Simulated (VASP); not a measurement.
# Li (R-3m) in VASP: single point with PBE

Aim: the single point of Li with PBE.

All numbers are computed with VASP 6.6.1; they aren't measurements. Logs are shortened: lines on timing, memory, paths and dates and some standing lists are left out, and cuts for length are marked.

## 1. The cell of the first run

Symmetry: R-3m, No. 166, trigonal system. The conventional cell has a = 3.099 Å, b = 3.099 Å, c = 7.704 Å, α = 90.00°, β = 90.00°, γ = 120.00°. Li (site symmetry -3m) has 12 Li at 3.10 to 3.13 Å within 4.1 Å.

## 2. Single point, PBE (equal xy, yz and zx shear strains of +1 %)

INCAR

```
SYSTEM = Li
PREC     = Accurate       ! precision mode
ENCUT    = 750            ! plane-wave cutoff, eV
EDIFF    = 1E-6           ! SCF threshold, eV
ISMEAR   = -1             ! smearing method
SIGMA    = 0.08           ! smearing width, eV
LREAL    = .FALSE.        ! projectors in reciprocal space
LASPH    = .TRUE.         ! aspherical terms in the spheres
NELM     = 120            ! most SCF steps
ALGO     = Normal         ! electronic algorithm
ISIF     = 2              ! what is computed and relaxed
LWAVE    = .FALSE.        ! write WAVECAR
LCHARG   = .FALSE.        ! write CHGCAR
GGA      = PE             ! functional
NBANDS   = 8              ! bands
GGA_COMPAT= .FALSE.
```

KPOINTS

```
regular mesh
0
G
  13 13 13
  0 0 0
```

POSCAR

```
Li
1.0
    0.0220200000      2.2130100000      2.2130100000
    2.2130100000      0.0220200000      2.2130100000
    2.2130100000      2.2130100000      0.0220200000
Li
1
Direct
    0.0000000000      0.0000000000      0.0000000000
```

Potentials or basis: VASP PAW PBE potentials, release 64 (Li_sv).

Command:

```sh
$ cat potpaw_PBE.64/Li_sv/POTCAR > POTCAR
$ mpirun -np 1 vasp_std > vasp.out
```

OUTCAR:

```text
SYSTEM = Li
   PREC = Accurate
   ENCUT = 750
   EDIFF = 1E-6
   ISMEAR = -1
   LREAL = .FALSE.
   LASPH = .TRUE.
   NELM = 120
   ISIF = 2
   GGA = PE

 ion  position               nearest neighbor table
   1  0.000  0.000  0.000-

  LATTYP: Found a trigonal (rhomboedric) cell.
 ALAT       =     3.1297462198
 COS(alpha) =     0.5099250056

  Lattice vectors:

 A1 = (   0.0220200000,   2.2130100000,   2.2130100000)
 A2 = (   2.2130100000,   0.0220200000,   2.2130100000)
 A3 = (   2.2130100000,   2.2130100000,   0.0220200000)

Analysis of symmetry for initial positions (statically):
=====================================================================
 Subroutine PRICEL returns:
 Original cell was already a primitive cell.

 Routine SETGRP: Setting up the symmetry group for a
 trigonal (rhombohedral) supercell.

 Subroutine GETGRP returns: Found 12 space group operations
 (whereof 12 operations were pure point group operations)
 out of a pool of 12 trial point group operations.

The static configuration has the point symmetry D_3d.

Analysis of symmetry for dynamics (positions and initial velocities):
=====================================================================
 Subroutine PRICEL returns:
 Original cell was already a primitive cell.

 Routine SETGRP: Setting up the symmetry group for a
 trigonal (rhombohedral) supercell.

 Subroutine GETGRP returns: Found 12 space group operations
 (whereof 12 operations were pure point group operations)
 out of a pool of 12 trial point group operations.

The dynamic configuration has the point symmetry D_3d.

 Subroutine INISYM returns: Found 12 space group operations
 (whereof 12 operations are pure point group operations),
 and found     1 'primitive' translations

----------------------------------------------------------------------------------------

                                     Primitive cell

  volume of cell :      21.3525

  direct lattice vectors                    reciprocal lattice vectors
     0.022020000  2.213010000  2.213010000    -0.229337079  0.227077601  0.227077601
     2.213010000  0.022020000  2.213010000     0.227077601 -0.229337079  0.227077601
     2.213010000  2.213010000  0.022020000     0.227077601  0.227077601 -0.229337079

  length of vectors
     3.129746220  3.129746220  3.129746220     0.394618765  0.394618765  0.394618765

[... 77 lines left out ...]
   NELM   =    120;   NELMIN=  2; NELMDL= -5     # of ELM steps
   EDIFF  = 0.1E-05   stopping-criterion for ELM
   LREAL  =      F    real-space projection
   EDIFFG = 0.1E-04   stopping-criterion for IOM
   NSW    =      0    number of steps for IOM
   IBRION =     -1    ionic relax: 0-MD 1-quasi-New 2-CG
   NFREE  =      0    steps in history (QN), initial steepest desc. (CG)
   ISIF   =      2    stress and relaxation
   ISYM   =      2    0-nonsym 1-usesym 2-fastsym
   POTIM  = 0.5000    time-step for ionic-motion
   TEBEG  =    0.0;   TEEND  =   0.0 temperature during run
   PSTRESS=    0.0 pullay stress
   NELECT =       3.0000    total number of electrons
   NUPDOWN=      -1.0000    fix difference up-down
   EMIN   =  10.00;   EMAX   =-10.00  energy-range for DOS
   EFERMI =   0.00;   METHOD = LEGACY
   ISMEAR =    -1;   SIGMA  =   0.08  broadening in eV -4-tet -1-fermi 0-gaus
   EFERMI_NEDOS =   21; number of points for ismear=-14 and -15
   IALGO  =     38    algorithm
   IMIX   =      4    mixing-type and parameters
     AMIX     =   0.40;   BMIX     =  1.00
     AMIX_MAG =   1.60;   BMIX_MAG =  1.00
  volume/ion in A,a.u.               =      21.35       144.09
  Fermi-wavevector in a.u.,A,eV,Ry     =   0.851070  1.608290  9.854980  0.724321
  Thomas-Fermi vector in A             =   1.967146
   LORBIT       =      0    0 simple, 1 ext, 2 COOP (PROOUT), +10 PAW based schemes
   GGA     = PE    functional components
   LHFCALC =     F    Hartree Fock is set to
   AEXX    =    0.0000 exact exchange contribution
   IVDW    =     0    specifies the selected vdW correction
   LEPSILON=     F    determine dielectric tensor
   LRPA    =     F    only Hartree local field effects (RPA)
 non-spin polarized calculation
  energy-cutoff  :      750.00
  volume of cell :       21.35
 maximum number of plane-waves:      1009
   NGX = 13   NGY = 13   NGZ = 13

 number of electron       2.9999999 magnetization

 Free energy of the ion-electron system (eV)
  ---------------------------------------------------
  ext. energy  EPLUGINS =         0.00000000
  ---------------------------------------------------
  free energy    TOTEN  =        -1.90690357 eV

  energy without entropy =       -1.89454034  energy(sigma->0) =       -1.90072195

 E-fermi :   0.4990     XC(G=0):  -6.9187

 val. band max:        0.4987075554   @ k =  -0.2308   0.3077   0.0769
 cond. band min:       0.5132459579   @ k =  -0.4615   0.4615   0.4615
 fundamental gap:      0.0145384025
 Fermi energy:         0.4989546537

 k-point     1 :       0.0000    0.0000    0.0000
  band No.  band energies     occupation
      1     -46.1288      2.00000
      2      -3.0186      2.00000
      3      14.0929      0.00000
      4      14.4182      0.00000
      5      14.4182      0.00000
      6      17.8146      0.00000
      7      18.2713      0.00000
      8      18.2713      0.00000
[... 243 lines left out ...]
 k-point    24 :       0.4615    0.1538   -0.0000
  band No.  band energies     occupation
      1     -46.1137      2.00000
      2       0.2383      1.92597
      3       4.5242      0.00000
      4      10.8501      0.00000
      5      11.0331      0.00000
      6      14.1674      0.00000
      7      19.3985      0.00000
      8      19.8526      0.00000

 [... further k-points ...]

------------------------ aborting loop because EDIFF is reached ----------------------------------------

  FORCE on cell =-STRESS in cart. coord.  units (eV):
  Direction    XX          YY          ZZ          XY          YZ          ZX
  --------------------------------------------------------------------------------------
  -------------------------------------------------------------------------------------
  Total       -0.1046310     -0.1046310     -0.1046310     -0.0084985     -0.0084985     -0.0084985
  in kB       -7.8509337     -7.8509337     -7.8509337     -0.6376833     -0.6376833     -0.6376833
  external PRESSURE =      -7.8509337 kB  Pullay stress =       0.0000000 kB

 VOLUME and BASIS-vectors are now :
 -----------------------------------------------------------------------------
  energy-cutoff  :      750.00
  volume of cell :       21.35
      direct lattice vectors                 reciprocal lattice vectors
     0.022020000  2.213010000  2.213010000    -0.229337079  0.227077601  0.227077601
     2.213010000  0.022020000  2.213010000     0.227077601 -0.229337079  0.227077601
     2.213010000  2.213010000  0.022020000     0.227077601  0.227077601 -0.229337079

 POSITION                                       TOTAL-FORCE (eV/Angst)
 -----------------------------------------------------------------------------------
      0.00000      0.00000      0.00000        -0.000000      0.000000     -0.000000
 -----------------------------------------------------------------------------------
    total drift:                               -0.000000     -0.000000     -0.000000

  FREE ENERGIE OF THE ION-ELECTRON SYSTEM (eV)
  ---------------------------------------------------
  free  energy   TOTEN  =        -1.9069035709 eV

  energy  without entropy=       -1.8945403372  energy(sigma->0) =       -1.90072195
```

stdout:

```text
POSCAR found type information on POSCAR Li
 POSCAR found :  1 types and       1 ions
 scaLAPACK will be used
 LDA part: xc-table for (Slater+PW92), standard interpolation
 POSCAR, INCAR and KPOINTS ok, starting setup
 FFT: planning ... GRIDC
 FFT: planning ... GRID_SOFT
 FFT: planning ... GRID
 WAVECAR not read
 entering main loop
```

Wall time 32 s (1 thread of Intel Xeon Platinum 8375C at 2.90GHz (Ice Lake), shared host); peak memory 0.18 GiB.

What came out:

- Free energy: -1.9069 eV
- Pressure: -0.8 GPa
- Band gap on the k mesh: zero (an odd number of electrons rules out a gap without spin polarisation)

Caveat: the cell differs from its parent crystal (equal xy, yz and zx shear strains of +1 %).
